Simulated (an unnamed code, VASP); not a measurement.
One calculation of Ga5As3P2, two programs

```
Ga P As
1.0
    -1.99817    1.99817   14.09703
     1.99817   -1.99817   14.09703
     1.99817    1.99817  -14.09703
Ga P As
5 2 3
Direct
  0.60295 0.60295 0.00000
  0.00000 0.00000 0.00000
  0.39705 0.39705 0.00000
  0.80141 0.80141 0.00000
  0.19859 0.19859 0.00000
  0.34923 0.84923 0.50000
  0.15077 0.65077 0.50000
  0.94855 0.44855 0.50000
  0.75000 0.25000 0.50000
  0.55145 0.05145 0.50000
```

Alike in both runs: functional PBE; k mesh 6 × 6 × 6; occupations gaussian, width 0.1 eV; no spin polarisation.

The unnamed code relaxed the structure, and its values are those at the end. VASP's run is a single point on that final structure, the one shown.

```csv
,VASP,unnamed code
version,VASP 6.6.1,unnamed code
potentials or method,"VASP PAW PBE potentials, release 64 (Ga_d, P, As)","scalar-relativistic, plane waves, PAW"
plane-wave cutoff (eV),520,420
valence electrons in the cell,90,120
```

```csv
,VASP,unnamed code,unnamed code less VASP
gap on the k mesh at the Fermi level (eV),0.68,0.68,0.000
least direct gap on the mesh (eV),0.68,0.68,0.000
pressure (GPa),0.2,0.0,-0.14
rms of the force components (eV/Å),0.006,0.001,-0.0055
```

The functional is the same, so the differences come from potentials, cutoffs and numerics. VASP's potentials hold 90 valence electrons a cell and the unnamed code's 120, so a difference there can come from the potentials and not from the codes.

How long it took:

- unnamed code: 100 s of wall time on 4 threads of an Intel Xeon at 2.5 GHz (Skylake/Cascade Lake), started by `dft run input.yaml --threads 4 --pin off --max-ram 8192MiB --backend cpu --events-out ev --progress --plain --runs-dir out`.

Each run was timed once on a shared host, so it is rough. The unnamed code's time covers its whole relaxation, of 5 steps. The unnamed code was a development build.
